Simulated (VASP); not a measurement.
# P in VASP: single point with PBEsol

Aim: the single point of P with PBEsol.

Everything below comes from runs of VASP 6.6.1. Logs are shortened: lines on timing, memory, paths and dates and some standing lists are left out, and cuts for length are marked.

**1. The cell of the first run**

The cell holds a slab with vacuum, 4 atoms: a = 3.233 Å, b = 4.506 Å, c = 23.761 Å, α = 90.00°, β = 90.00°, γ = 90.00°.

**2. Single point, PBEsol**

Contents of INCAR:

```
ALGO     = Normal         # electronic algorithm
DIPOL    = 0.5 0.5 0.621
EDIFF    = 1E-6           # SCF threshold, eV
ENCUT    = 400            # plane-wave cutoff, eV
GGA      = PS             # functional
GGA_COMPAT= F            
IDIPOL   = 3            
ISIF     = 2              # what is computed and relaxed
ISMEAR   = 0              # smearing method
LASPH    = T              # aspherical terms in the spheres
LCHARG   = T              # write CHGCAR
LDIPOL   = T            
LELF     = T              # ELF
LREAL    = F              # projectors in reciprocal space
LVACPOTAV= T            
LVHAR    = T            
LWAVE    = F              # write WAVECAR
NBANDS   = 18             # bands
NELM     = 120            # most SCF steps
NELMDL   = -8           
PREC     = Accurate       # precision mode
SIGMA    = 0.04           # smearing width, eV
```

Contents of KPOINTS:

```
k-points
0
Gamma
  12 9 1
```

Contents of POSCAR:

```
P
1.0
    3.2326251523      0.0000000000      0.0000000000
    0.0000000000      4.5060835456      0.0000000000
    0.0000000000      0.0000000000     23.7609611516
P
4
Direct
    0.5000000000      0.5873835857      0.5761586606
    0.0000000000      0.9126164143      0.5761586606
    0.0000000000      0.0864298496      0.6661918197
    0.5000000000      0.4135701504      0.6661918197
```

Potentials or basis: VASP PAW PBE potentials, release 64 (P).

Command:

```
$ cat potpaw_PBE.64/P/POTCAR > POTCAR
$ mpirun -np 1 vasp_std > vasp.out
```

OUTCAR:

```text
EDIFF = 1E-6
   ENCUT = 400
   GGA = PS
   ISIF = 2
   ISMEAR = 0
   LASPH = T
   LREAL = F
   NELM = 120
   NELMDL = -8
   PREC = Accurate

 ion  position               nearest neighbor table
   1  0.500  0.587  0.576-   2 2.18   2 2.18   4 2.28
   2  0.000  0.913  0.576-   1 2.18   1 2.18   3 2.28
   3  0.000  0.086  0.666-   4 2.19   4 2.19   2 2.28
   4  0.500  0.414  0.666-   3 2.19   3 2.19   1 2.28

  LATTYP: Found a simple orthorhombic cell.
 ALAT       =     3.2326251523
 B/A-ratio  =     1.3939393939
 C/A-ratio  =     7.3503607849

  Lattice vectors:

 A1 = (   3.2326251523,   0.0000000000,   0.0000000000)
 A2 = (   0.0000000000,   4.5060835456,   0.0000000000)
 A3 = (   0.0000000000,   0.0000000000,  23.7609611516)

Analysis of symmetry for initial positions (statically):
=====================================================================
 Subroutine PRICEL returns:
 Original cell was already a primitive cell.

 Routine SETGRP: Setting up the symmetry group for a
 simple orthorhombic supercell.

 Subroutine GETGRP returns: Found  4 space group operations
 (whereof  2 operations were pure point group operations)
 out of a pool of  8 trial point group operations.

The static configuration has the point symmetry C_1h.
 The point group associated with its full space group is C_2v.

Analysis of symmetry for dynamics (positions and initial velocities):
=====================================================================
 Subroutine PRICEL returns:
 Original cell was already a primitive cell.

 Routine SETGRP: Setting up the symmetry group for a
 simple orthorhombic supercell.

 Subroutine GETGRP returns: Found  4 space group operations
 (whereof  2 operations were pure point group operations)
 out of a pool of  8 trial point group operations.

The dynamic configuration has the point symmetry C_1h.
 The point group associated with its full space group is C_2v.

 Subroutine INISYM returns: Found  4 space group operations
 (whereof  2 operations are pure point group operations),
 and found     1 'primitive' translations

----------------------------------------------------------------------------------------

                                     Primitive cell

  volume of cell :     346.1135

  direct lattice vectors                    reciprocal lattice vectors
     3.232625152  0.000000000  0.000000000     0.309346105  0.000000000  0.000000000
     0.000000000  4.506083546  0.000000000     0.000000000  0.221922206  0.000000000
     0.000000000  0.000000000 23.760961152     0.000000000  0.000000000  0.042085840

  length of vectors
     3.232625152  4.506083546 23.760961152     0.309346105  0.221922206  0.042085840

  position of ions in fractional coordinates (direct lattice)
     0.500000000  0.587383586  0.576158661
     0.000000000  0.912616414  0.576158661
     0.000000000  0.086429850  0.666191820
     0.500000000  0.413570150  0.666191820

  ion indices of the primitive-cell ions
   primitive index   ion index
                 1           1
                 2           2
                 3           3
                 4           4

----------------------------------------------------------------------------------------

 KPOINTS: k-points

Automatic generation of k-mesh.
 Grid dimensions read from file:
 generate k-points for:   12    9    1

 Generating k-lattice:

  Cartesian coordinates                     Fractional coordinates (reciprocal lattice)
     0.025778842  0.000000000  0.000000000     0.083333333  0.000000000  0.000000000
     0.000000000  0.024658023  0.000000000     0.000000000  0.111111111  0.000000000
     0.000000000  0.000000000  0.042085840     0.000000000  0.000000000  1.000000000

  Length of vectors
     0.025778842  0.024658023  0.042085840

  Shift w.r.t. Gamma in fractional coordinates (k-lattice)
     0.000000000  0.000000000  0.000000000

 Subroutine IBZKPT returns following result:
 ===========================================

 Found     35 irreducible k-points:

 Following reciprocal coordinates:
            Coordinates               Weight
  0.000000  0.000000  0.000000      1.000000
  0.083333  0.000000  0.000000      2.000000
  0.166667  0.000000  0.000000      2.000000
  0.250000  0.000000  0.000000      2.000000
  0.333333  0.000000  0.000000      2.000000
  0.416667  0.000000  0.000000      2.000000
[... 16 lines left out ...]
  0.083333  0.333333  0.000000      4.000000
  0.166667  0.333333  0.000000      4.000000
 [... further k-points ...]
   k-points           NKPTS =     35   k-points in BZ     NKDIM =     35   number of bands    NBANDS=     18
   number of dos      NEDOS =    301   number of ions     NIONS =      4
   total plane-waves  NPLWV = 115200
   dimension x,y,z NGX =    24 NGY =   30 NGZ =  160
   dimension x,y,z NGXF=    48 NGYF=   60 NGZF=  320
   ions per type =               4
   NGX,Y,Z   is equivalent  to a cutoff of  12.34, 11.07, 11.19 a.u.
   NGXF,Y,Z  is equivalent  to a cutoff of  24.69, 22.14, 22.39 a.u.
 SYSTEM =  unknown system
   PREC   = accura    normal or accurate (medium, high low for compatibility)
   ISTART =      0    job   : 0-new  1-cont  2-samecut
   ICHARG =      2    charge: 1-file 2-atom 10-const
   ISPIN  =      1    spin polarized calculation?
   LNONCOLLINEAR =      F non collinear calculations
   LSORBIT =      F    spin-orbit coupling
   LASPH  =      T    aspherical Exc in radial PAW
   ENCUT  =  400.0 eV  29.40 Ry    5.42 a.u.   5.27  7.35 38.75*2*pi/ulx,y,z
   NELM   =    120;   NELMIN=  2; NELMDL= -8     # of ELM steps
   EDIFF  = 0.1E-05   stopping-criterion for ELM
   LREAL  =      F    real-space projection
   EDIFFG = 0.1E-04   stopping-criterion for IOM
   NSW    =      0    number of steps for IOM
   IBRION =     -1    ionic relax: 0-MD 1-quasi-New 2-CG
   NFREE  =      0    steps in history (QN), initial steepest desc. (CG)
   ISIF   =      2    stress and relaxation
   ISYM   =      2    0-nonsym 1-usesym 2-fastsym
   POTIM  = 0.5000    time-step for ionic-motion
   TEBEG  =    0.0;   TEEND  =   0.0 temperature during run
   PSTRESS=    0.0 pullay stress
   NELECT =      20.0000    total number of electrons
   NUPDOWN=      -1.0000    fix difference up-down
   EMIN   =  10.00;   EMAX   =-10.00  energy-range for DOS
   EFERMI =   0.00;   METHOD = LEGACY
   ISMEAR =     0;   SIGMA  =   0.04  broadening in eV -4-tet -1-fermi 0-gaus
   EFERMI_NEDOS =   21; number of points for ismear=-14 and -15
   IALGO  =     38    algorithm
   IMIX   =      4    mixing-type and parameters
     AMIX     =   0.40;   BMIX     =  1.00
     AMIX_MAG =   1.60;   BMIX_MAG =  1.00
  volume/ion in A,a.u.               =      86.53       583.92
  Fermi-wavevector in a.u.,A,eV,Ry     =   0.632915  1.196036  5.450239  0.400581
  Thomas-Fermi vector in A             =   1.696393
   LORBIT       =      0    0 simple, 1 ext, 2 COOP (PROOUT), +10 PAW based schemes
   GGA     = PS    functional components
   LHFCALC =     F    Hartree Fock is set to
   AEXX    =    0.0000 exact exchange contribution
   IVDW    =     0    specifies the selected vdW correction
   LEPSILON=     F    determine dielectric tensor
   LRPA    =     F    only Hartree local field effects (RPA)
 non-spin polarized calculation
 Gauss-broadening in eV      SIGMA  =   0.04
  energy-cutoff  :      400.00
  volume of cell :      346.11
 maximum number of plane-waves:      6326
 NGX is ok and might be reduce to    24

 dipolmoment           0.000000      0.000000      0.000079 electrons x Angstroem

 number of electron      19.9999998 magnetization

 dipolmoment           0.000000      0.000000     -0.000092 electrons x Angstroem

 Free energy of the ion-electron system (eV)
  ---------------------------------------------------
  ext. energy  EPLUGINS =         0.00000000
  ---------------------------------------------------
  free energy    TOTEN  =       -22.81820333 eV

  energy without entropy =      -22.81820333  energy(sigma->0) =      -22.81820333

 E-fermi :  -2.3029     XC(G=0):  -2.6376

 val. band max:       -2.5038958644   @ k =   0.0833   0.0000   0.0000
 cond. band min:      -2.0306630166   @ k =   0.0000   0.0000   0.0000
 fundamental gap:      0.4732328478
 Fermi energy:        -2.3029498292

 k-point     1 :       0.0000    0.0000    0.0000
  band No.  band energies     occupation
      1     -17.7730      2.00000
      2     -15.3682      2.00000
      3     -11.4772      2.00000
      4      -8.4550      2.00000
      5      -7.2695      2.00000
      6      -7.1969      2.00000
[... 10 lines left out ...]
     17       2.6003      0.00000
     18       2.9297      0.00000

 k-point     2 :       0.0833    0.0000    0.0000
  band No.  band energies     occupation
      1     -17.6854      2.00000
      2     -15.2778      2.00000
      3     -11.5026      2.00000
      4      -8.3852      2.00000
      5      -7.2436      2.00000
      6      -7.1912      2.00000
[... 10 lines left out ...]
     17       2.7007      0.00000
     18       2.9884      0.00000

 k-point     3 :       0.1667    0.0000    0.0000
  band No.  band energies     occupation
      1     -17.4236      2.00000
      2     -15.0074      2.00000
      3     -11.6430      2.00000
      4      -8.1823      2.00000
      5      -7.6080      2.00000
      6      -7.3096      2.00000
[... 10 lines left out ...]
     17       2.4009      0.00000
     18       2.9191      0.00000

 k-point     4 :       0.2500    0.0000    0.0000
  band No.  band energies     occupation
      1     -16.9909      2.00000
      2     -14.5586      2.00000
      3     -12.0654      2.00000
      4      -8.6041      2.00000
      5      -7.9636      2.00000
      6      -7.8715      2.00000
[... 375 lines left out ...]
      4     -10.2105      2.00000
      5      -6.4967      2.00000
      6      -5.4036      2.00000
[... 10 lines left out ...]
     17       2.7670      0.00000
     18       3.0486      0.00000

 k-point    23 :       0.0833    0.3333    0.0000
  band No.  band energies     occupation
      1     -17.1415      2.00000
      2     -15.8916      2.00000
      3     -11.6126      2.00000
      4     -10.1598      2.00000
      5      -6.4483      2.00000
      6      -6.2684      2.00000
[... 10 lines left out ...]
     17       2.8644      0.00000
     18       3.0881      0.00000

 k-point    24 :       0.1667    0.3333    0.0000
  band No.  band energies     occupation
      1     -16.8841      2.00000
      2     -15.6378      2.00000
      3     -11.5490      2.00000
      4     -10.0443      2.00000
      5      -7.4707      2.00000
      6      -6.7030      2.00000
[... 10 lines left out ...]
     17       3.0526      0.00000
     18       3.1515      0.00000

 [... further k-points ...]

------------------------ aborting loop because EDIFF is reached ----------------------------------------

  FORCE on cell =-STRESS in cart. coord.  units (eV):
  Direction    XX          YY          ZZ          XY          YZ          ZX
  --------------------------------------------------------------------------------------
  -------------------------------------------------------------------------------------
  Total        1.4519842      0.5207638     -1.1092314      0.0000000      0.0000000      0.0000000
  in kB        6.7213095      2.4106422     -5.1346890      0.0000000      0.0000000      0.0000000
  external PRESSURE =       1.3324209 kB  Pullay stress =       0.0000000 kB

 VOLUME and BASIS-vectors are now :
 -----------------------------------------------------------------------------
  energy-cutoff  :      400.00
  volume of cell :      346.11
      direct lattice vectors                 reciprocal lattice vectors
     3.232625152  0.000000000  0.000000000     0.309346105  0.000000000  0.000000000
     0.000000000  4.506083546  0.000000000     0.000000000  0.221922206  0.000000000
     0.000000000  0.000000000 23.760961152     0.000000000  0.000000000  0.042085840

 POSITION                                       TOTAL-FORCE (eV/Angst)
 -----------------------------------------------------------------------------------
      1.61631      2.64680     13.69008         0.000000     -0.369380      0.257382
      0.00000      4.11233     13.69008         0.000000      0.369380      0.257382
      0.00000      0.38946     15.82936         0.000000     -0.253967     -0.257382
      1.61631      1.86358     15.82936         0.000000      0.253967     -0.257382
 -----------------------------------------------------------------------------------
    total drift:                               -0.000000      0.000000     -0.000226

  FREE ENERGIE OF THE ION-ELECTRON SYSTEM (eV)
  ---------------------------------------------------
  free  energy   TOTEN  =       -22.8182033260 eV

  energy  without entropy=      -22.8182033260  energy(sigma->0) =      -22.81820333

 vacuum level on the upper side and lower side of the slab         2.412         2.413
```

It took 3 min on 1 thread of Intel Xeon 8481C, shared host; peak memory 0.38 GiB.

What came out:

| Quantity | Value |
| --- | --- |
| Free energy | -22.8182 eV |
| Largest force | 0.450 eV/Å |
| Band gap on the k mesh | 0.47 eV (least direct gap 0.48 eV) |

Forces in eV/Å, atoms in the order of the input:
```
P    0.000 -0.369  0.257
P    0.000  0.369  0.257
P    0.000 -0.254 -0.257
P    0.000  0.254 -0.257
```

Caveat: the PAW data sets were made with another functional, which shifts forces and pressure a little.
